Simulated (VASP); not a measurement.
# GeSe (Pnma) in VASP: relaxation of cell and atoms with PBE

Aim: the relaxation of cell and atoms of GeSe with PBE.

All numbers are computed with VASP 6.6.1; they aren't measurements. Logs are shortened: lines on timing, memory, paths and dates and some standing lists are left out, and cuts for length are marked.

### Step 1. The cell of the first run

The structure is orthorhombic, space group Pnma (No. 62). Conventional cell: a = 10.790 Å, b = 3.820 Å, c = 4.380 Å, α = 90.00°, β = 90.00°, γ = 90.00°. Within 3.4 Å of Ge (site symmetry m) lie 6 Se at 2.54 to 3.38 Å and 2 Ge at 3.37 Å. Se (site symmetry m) has 6 Ge at 2.54 to 3.38 Å within 3.4 Å.

### Step 2. Relaxation of cell and atoms, PBE

File INCAR:

```
SYSTEM = GeSe
  ALGO = Normal
  EDIFF = 1E-7
  EDIFFG = -0.01
  ENCUT = 500
  GGA = PE
  GGA_COMPAT = .FALSE.
  IBRION = 2
  ISIF = 3
  ISMEAR = -1
  KPAR = 4
  LASPH = .TRUE.
  LCHARG = .FALSE.
  LREAL = .FALSE.
  LWAVE = .FALSE.
  NELM = 120
  NELMIN = 4
  NSW = 80
  PREC = Accurate
  SIGMA = 0.02
```

File KPOINTS:

```
k-points
0
G
  4 8 6
  0 0 0
```

File POSCAR:

```
GeSe
1.0
   10.7900000000      0.0000000000      0.0000000000
    0.0000000000      3.8200000000      0.0000000000
    0.0000000000      0.0000000000      4.3800000000
Ge Se
4 4
Direct
    0.1210000000      0.7500000000      0.8940000000
    0.6210000000      0.7500000000      0.6060000000
    0.3790000000      0.2500000000      0.3940000000
    0.8790000000      0.2500000000      0.1060000000
    0.8520000000      0.7500000000      0.4970000000
    0.3520000000      0.7500000000      0.0030000000
    0.6480000000      0.2500000000      0.9970000000
    0.1480000000      0.2500000000      0.5030000000
```

Potentials or basis: VASP PAW PBE potentials, release 64 (Ge_d, Se).

Started as:

```console
$ cat potpaw_PBE.64/Ge_d/POTCAR potpaw_PBE.64/Se/POTCAR > POTCAR
$ mpirun -np 4 vasp_std > vasp.out
```

OUTCAR:

```text
SYSTEM = GeSe
   EDIFF = 1E-7
   EDIFFG = -0.01
   ENCUT = 500
   GGA = PE
   IBRION = 2
   ISIF = 3
   ISMEAR = -1
   LASPH = .TRUE.
   LREAL = .FALSE.
   NELM = 120
   NELMIN = 4
   NSW = 80
   PREC = Accurate

 ion  position               nearest neighbor table
   1  0.121  0.750  0.894-   6 2.54   8 2.58   8 2.58
   2  0.621  0.750  0.606-   5 2.54   7 2.58   7 2.58
   3  0.379  0.250  0.394-   8 2.54   6 2.58   6 2.58
   4  0.879  0.250  0.106-   7 2.54   5 2.58   5 2.58
   5  0.852  0.750  0.497-   2 2.54   4 2.58   4 2.58
   6  0.352  0.750  0.003-   1 2.54   3 2.58   3 2.58
   7  0.648  0.250  0.997-   4 2.54   2 2.58   2 2.58
   8  0.148  0.250  0.503-   3 2.54   1 2.58   1 2.58

  LATTYP: Found a simple orthorhombic cell.
 ALAT       =     3.8200000000
 B/A-ratio  =     1.1465968586
 C/A-ratio  =     2.8246073298

  Lattice vectors:

 A1 = (   0.0000000000,   3.8200000000,   0.0000000000)
 A2 = (   0.0000000000,   0.0000000000,   4.3800000000)
 A3 = (  10.7900000000,   0.0000000000,   0.0000000000)

Analysis of symmetry for initial positions (statically):
=====================================================================
 Subroutine PRICEL returns:
 Original cell was already a primitive cell.

 Routine SETGRP: Setting up the symmetry group for a
 simple orthorhombic supercell.

 Subroutine GETGRP returns: Found  8 space group operations
 (whereof  2 operations were pure point group operations)
 out of a pool of  8 trial point group operations.

The static configuration has the point symmetry S_2 .
 The point group associated with its full space group is D_2h.

Analysis of symmetry for dynamics (positions and initial velocities):
=====================================================================
 Subroutine PRICEL returns:
 Original cell was already a primitive cell.

 Routine SETGRP: Setting up the symmetry group for a
 simple orthorhombic supercell.

 Subroutine GETGRP returns: Found  8 space group operations
 (whereof  2 operations were pure point group operations)
 out of a pool of  8 trial point group operations.

The dynamic configuration has the point symmetry S_2 .
 The point group associated with its full space group is D_2h.

 Subroutine INISYM returns: Found  8 space group operations
 (whereof  2 operations are pure point group operations),
 and found     1 'primitive' translations

----------------------------------------------------------------------------------------

                                     Primitive cell

  volume of cell :     180.5340

  direct lattice vectors                    reciprocal lattice vectors
    10.790000000  0.000000000  0.000000000     0.092678406  0.000000000  0.000000000
     0.000000000  3.820000000  0.000000000     0.000000000  0.261780105  0.000000000
     0.000000000  0.000000000  4.380000000     0.000000000  0.000000000  0.228310502

  length of vectors
    10.790000000  3.820000000  4.380000000     0.092678406  0.261780105  0.228310502

  position of ions in fractional coordinates (direct lattice)
     0.121000000  0.750000000  0.894000000
     0.621000000  0.750000000  0.606000000
     0.379000000  0.250000000  0.394000000
     0.879000000  0.250000000  0.106000000
     0.852000000  0.750000000  0.497000000
     0.352000000  0.750000000  0.003000000
     0.648000000  0.250000000  0.997000000
     0.148000000  0.250000000  0.503000000

  ion indices of the primitive-cell ions
   primitive index   ion index
                 1           1
                 2           2
                 3           3
                 4           4
                 5           5
                 6           6
                 7           7
                 8           8

----------------------------------------------------------------------------------------

 KPOINTS: k-points

Automatic generation of k-mesh.
 Grid dimensions read from file:
 generate k-points for:    4    8    6

 Generating k-lattice:

  Cartesian coordinates                     Fractional coordinates (reciprocal lattice)
     0.023169601  0.000000000  0.000000000     0.250000000  0.000000000  0.000000000
     0.000000000  0.032722513  0.000000000     0.000000000  0.125000000  0.000000000
     0.000000000  0.000000000  0.038051750     0.000000000  0.000000000  0.166666667

  Length of vectors
     0.023169601  0.032722513  0.038051750

  Shift w.r.t. Gamma in fractional coordinates (k-lattice)
     0.000000000  0.000000000  0.000000000

 Subroutine IBZKPT returns following result:
 ===========================================

 Found     60 irreducible k-points:

 Following reciprocal coordinates:
            Coordinates               Weight
  0.000000  0.000000  0.000000      1.000000
  0.250000  0.000000  0.000000      2.000000
  0.500000  0.000000  0.000000      1.000000
  0.000000  0.125000  0.000000      2.000000
  0.250000  0.125000  0.000000      4.000000
  0.500000  0.125000  0.000000      2.000000
[... 16 lines left out ...]
  0.250000  0.250000  0.166667      8.000000
  0.500000  0.250000  0.166667      4.000000
 [... further k-points ...]
   k-points           NKPTS =     60   k-points in BZ     NKDIM =     60   number of bands    NBANDS=     48
   number of dos      NEDOS =    301   number of ions     NIONS =      8
   total plane-waves  NPLWV =  71680
   dimension x,y,z NGX =    80 NGY =   28 NGZ =   32
   dimension x,y,z NGXF=   160 NGYF=   56 NGZF=   64
   ions per type =               4   4
   NGX,Y,Z   is equivalent  to a cutoff of  12.33, 12.19, 12.15 a.u.
   NGXF,Y,Z  is equivalent  to a cutoff of  24.65, 24.37, 24.29 a.u.
 SYSTEM =  GeSe
   PREC   = accura    normal or accurate (medium, high low for compatibility)
   ISTART =      0    job   : 0-new  1-cont  2-samecut
   ICHARG =      2    charge: 1-file 2-atom 10-const
   ISPIN  =      1    spin polarized calculation?
   LNONCOLLINEAR =      F non collinear calculations
   LSORBIT =      F    spin-orbit coupling
   LASPH  =      T    aspherical Exc in radial PAW
   ENCUT  =  500.0 eV  36.75 Ry    6.06 a.u.  19.67  6.96  7.99*2*pi/ulx,y,z
   NELM   =    120;   NELMIN=  4; NELMDL= -5     # of ELM steps
   EDIFF  = 0.1E-06   stopping-criterion for ELM
   LREAL  =      F    real-space projection
   EDIFFG = -.1E-01   stopping-criterion for IOM
   NSW    =     80    number of steps for IOM
   IBRION =      2    ionic relax: 0-MD 1-quasi-New 2-CG
   NFREE  =      1    steps in history (QN), initial steepest desc. (CG)
   ISIF   =      3    stress and relaxation
   ISYM   =      2    0-nonsym 1-usesym 2-fastsym
   POTIM  = 0.5000    time-step for ionic-motion
   TEBEG  =    0.0;   TEEND  =   0.0 temperature during run
   PSTRESS=    0.0 pullay stress
   NELECT =      80.0000    total number of electrons
   NUPDOWN=      -1.0000    fix difference up-down
   EMIN   =  10.00;   EMAX   =-10.00  energy-range for DOS
   EFERMI =   0.00;   METHOD = LEGACY
   ISMEAR =    -1;   SIGMA  =   0.02  broadening in eV -4-tet -1-fermi 0-gaus
   EFERMI_NEDOS =   21; number of points for ismear=-14 and -15
   IALGO  =     38    algorithm
   IMIX   =      4    mixing-type and parameters
     AMIX     =   0.40;   BMIX     =  1.00
     AMIX_MAG =   1.60;   BMIX_MAG =  1.00
  volume/ion in A,a.u.               =      22.57       152.29
  Fermi-wavevector in a.u.,A,eV,Ry     =   1.248107  2.358580 21.194766  1.557771
  Thomas-Fermi vector in A             =   2.382209
   LORBIT       =      0    0 simple, 1 ext, 2 COOP (PROOUT), +10 PAW based schemes
   GGA     = PE    functional components
   LHFCALC =     F    Hartree Fock is set to
   AEXX    =    0.0000 exact exchange contribution
   IVDW    =     0    specifies the selected vdW correction
   LEPSILON=     F    determine dielectric tensor
   LRPA    =     F    only Hartree local field effects (RPA)
 conjugate gradient relaxation of ions
 non-spin polarized calculation
  energy-cutoff  :      500.00
  volume of cell :      180.53
 maximum number of plane-waves:      4628
 NGX is ok and might be reduce to    80

--------------------------------------- Ionic step        1  -------------------------------------------

 number of electron      80.0000030 magnetization

 Free energy of the ion-electron system (eV)
  ---------------------------------------------------
  ext. energy  EPLUGINS =         0.00000000
  ---------------------------------------------------
  free energy    TOTEN  =       -33.75023645 eV

  energy without entropy =      -33.75023644  energy(sigma->0) =      -33.75023645

 E-fermi :   4.8691     XC(G=0): -10.0201

 val. band max:        4.5473031339   @ k =   0.0000   0.0000   0.3333
 cond. band min:       5.1774686870   @ k =   0.0000   0.0000   0.0000
 fundamental gap:      0.6301655532
 Fermi energy:         4.8690791523

 k-point     1 :       0.0000    0.0000    0.0000
  band No.  band energies     occupation
      1     -20.0330      2.00000
      2     -20.0304      2.00000
      3     -20.0296      2.00000
      4     -20.0282      2.00000
      5     -20.0280      2.00000
      6     -20.0277      2.00000
[... 1213 lines left out ...]
     47       8.1544      0.00000
     48       8.1544      0.00000

 [... further k-points ...]

------------------------ aborting loop because EDIFF is reached ----------------------------------------

  FORCE on cell =-STRESS in cart. coord.  units (eV):
  Direction    XX          YY          ZZ          XY          YZ          ZX
  --------------------------------------------------------------------------------------
  -------------------------------------------------------------------------------------
  Total        4.3364387      3.6295353      2.9719080      0.0000000      0.0000000      0.0000000
  in kB       38.4844139     32.2108870     26.3746697      0.0000000      0.0000000      0.0000000
  external PRESSURE =      32.3566569 kB  Pullay stress =       0.0000000 kB
[... 107 lines left out ...]
  FREE ENERGIE OF THE ION-ELECTRON SYSTEM (eV)
  ---------------------------------------------------
  free  energy   TOTEN  =       -33.8427706464 eV

  energy  without entropy=      -33.8427706455  energy(sigma->0) =      -33.84277065

[... ionic steps 4 to 19 ...]

--------------------------------------- Ionic step       20  -------------------------------------------

 number of electron      80.0000034 magnetization

------------------------ aborting loop because EDIFF is reached ----------------------------------------

  FORCE on cell =-STRESS in cart. coord.  units (eV):
  Direction    XX          YY          ZZ          XY          YZ          ZX
  --------------------------------------------------------------------------------------
  -------------------------------------------------------------------------------------
  Total       -0.0098414     -0.0594984     -0.0110883      0.0000000      0.0000000      0.0000000
  in kB       -0.0803638     -0.4858576     -0.0905457      0.0000000      0.0000000      0.0000000
  external PRESSURE =      -0.2189223 kB  Pullay stress =       0.0000000 kB
[... 69 lines left out ...]
  energy  without entropy=      -33.8695943686  energy(sigma->0) =      -33.86959437

--------------------------------------- Ionic step       22  -------------------------------------------

 number of electron      80.0000017 magnetization

 Free energy of the ion-electron system (eV)
  ---------------------------------------------------
  ext. energy  EPLUGINS =         0.00000000
  ---------------------------------------------------
  free energy    TOTEN  =       -33.86971641 eV

  energy without entropy =      -33.86971641  energy(sigma->0) =      -33.86971641

 E-fermi :   4.1535     XC(G=0):  -9.6074

 val. band max:        3.6995553960   @ k =   0.0000   0.0000   0.3333
 cond. band min:       4.5393715423   @ k =   0.0000   0.0000   0.0000
 fundamental gap:      0.8398161463
 Fermi energy:         4.1534740531

 k-point     1 :       0.0000    0.0000    0.0000
  band No.  band energies     occupation
      1     -20.8000      2.00000
      2     -20.7989      2.00000
      3     -20.7978      2.00000
      4     -20.7971      2.00000
      5     -20.7963      2.00000
      6     -20.7961      2.00000
[... 1213 lines left out ...]
     47       7.2715      0.00000
     48       7.2715      0.00000

 [... further k-points ...]

------------------------ aborting loop because EDIFF is reached ----------------------------------------

  FORCE on cell =-STRESS in cart. coord.  units (eV):
  Direction    XX          YY          ZZ          XY          YZ          ZX
  --------------------------------------------------------------------------------------
  -------------------------------------------------------------------------------------
  Total       -0.0596122     -0.0106901     -0.0040888      0.0000000     -0.0000000      0.0000000
  in kB       -0.4871437     -0.0873583     -0.0334136      0.0000000     -0.0000000      0.0000000
  external PRESSURE =      -0.2026385 kB  Pullay stress =       0.0000000 kB
[... 23 lines left out ...]
  FREE ENERGIE OF THE ION-ELECTRON SYSTEM (eV)
  ---------------------------------------------------
  free  energy   TOTEN  =       -33.8697164090 eV

  energy  without entropy=      -33.8697164090  energy(sigma->0) =      -33.86971641

 reached required accuracy - stopping structural energy minimisation
```

It took 20 min on 4 MPI ranks of Intel Xeon Platinum 8488C (Sapphire Rapids), shared host; peak memory 0.51 GiB.

What came out:

```yaml
Free_energy: -33.8697 eV
Relaxed_volume: 24.51 Å³/atom
Relaxed_cell: a = 11.186 Å, b = 3.885 Å, c = 4.511 Å, α = 90.00°, β = 90.00°, γ = 90.00°
Space_group_after_relaxing_to_0.1_Å: Pnma (No. 62)
Energy_gained_by_relaxing: 14.9 meV/atom
Ionic_steps: 22
Pressure_after_relaxing: 0.0 GPa
Largest_force_after_relaxing: 0.007 eV/Å
Band_gap_on_the_k_mesh: 0.84 eV (least direct gap 0.94 eV)
```

Forces on the atoms (eV/Å):
```
Ge  -0.007  0.000  0.000
Ge  -0.007  0.000  0.000
Ge   0.007  0.000  0.000
Ge   0.007  0.000  0.000
Se   0.005  0.000  0.005
Se   0.005  0.000 -0.005
Se  -0.005  0.000  0.005
Se  -0.005  0.000 -0.005
```

Step by step:
```tsv
step	energy change (eV)	largest force (eV/Å)	pressure (GPa)	volume (Å³)
1	0.0000	0.2661	3.24	180.53
2	-0.0780	0.3155	-1.01	192.70
3	-0.0925	0.1806	0.11	189.08
4	-0.1000	0.1407	0.09	189.85
5	-0.1083	0.0646	0.08	191.81
6	-0.1117	0.0441	0.04	192.61
7	-0.1139	0.0372	-0.02	193.75
8	-0.1164	0.0244	0.00	194.19
9	-0.1181	0.0249	0.05	195.19
10	-0.1182	0.0175	0.03	194.99
11	-0.1184	0.0138	0.01	195.29
12	-0.1185	0.0147	-0.02	195.54
13	-0.1185	0.0157	-0.01	195.65
14	-0.1186	0.0103	0.00	195.72
15	-0.1187	0.0191	0.03	195.80
16	-0.1188	0.0159	-0.02	196.03
17	-0.1188	0.0141	-0.06	196.23
18	-0.1189	0.0135	-0.06	196.23
19	-0.1191	0.0120	-0.04	196.22
20	-0.1193	0.0131	-0.02	196.20
21	-0.1194	0.0143	-0.02	196.20
22	-0.1195	0.0070	-0.02	196.06
```

Final structure:
```
CELL_PARAMETERS angstrom
11.18622 0.00000 0.00000
0.00000 3.88499 0.00000
0.00000 0.00000 4.51144
ATOMIC_POSITIONS crystal
Ge 0.12658 0.75000 0.88287
Ge 0.62658 0.75000 0.61713
Ge 0.37342 0.25000 0.38287
Ge 0.87342 0.25000 0.11713
Se 0.85280 0.75000 0.49927
Se 0.35280 0.75000 0.00073
Se 0.64720 0.25000 0.99927
Se 0.14720 0.25000 0.50073
```
